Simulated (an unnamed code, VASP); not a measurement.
## Two plane-wave programs on Hg

```xyz
2
Lattice="0.0000 2.6858 2.6858 2.6858 0.0000 2.6858 2.6858 2.6858 0.0000" Properties=species:S:1:pos:R:3 pbc="T T T"
Hg   -0.6714   -0.6714   -0.6714
Hg    0.6714    0.6714    0.6714
```

Change from the starting cell: volume scaled by 0.58, PAW files.

Alike in both runs: task single point; functional LDA; k mesh 12 × 12 × 12; occupations fermi-dirac, width 0.1 eV; no spin polarisation.

|  | VASP | unnamed code |
| --- | --- | --- |
| version | VASP 6.6.1 | unnamed code |
| potentials or method | VASP PAW LDA potentials, release 64 (Hg) | PAW with the unnamed code's default frozen-core files, scalar-relativistic |
| plane-wave cutoff (eV) | 520 | 420 |
| valence electrons in the cell | 24 | 40 |

VASP gave:

* pressure (GPa): 88.7

Q: What did the unnamed code give for the same quantities?

A: Pressure (GPa): 82.1.

LDA's correlation is that of Perdew and Zunger in VASP and of Perdew and Wang (1992) in the unnamed code. Both programs put the cell under a high pressure, so it lies far from rest at this level. VASP's potentials hold 24 valence electrons a cell and the unnamed code's 40, so a difference there can come from the potentials and not from the codes.

Spin-orbit coupling is off throughout. Noted on VASP's run: the cell as given lies far from equilibrium.

Cost of the runs:

|  | VASP | unnamed code |
| --- | --- | --- |
| wall time | not given | 5.4 s |
| run on | 1 core | 1 thread |
| processor | Intel Xeon 6975P-C (Granite Rapids) | Arm Neoverse V1 |
| launch command | `mpirun -np 1 vasp_std > vasp.out` | `dft run input.yaml --threads 1 --pin off --max-ram 2048MiB --backend cpu --events-out ev --progress --plain --runs-dir out` |

Each time is that of a single run on a host shared with other jobs, which can slow it. A run may also have computed things that aren't shown. The unnamed code was a development build. These times show the scale of the cost.
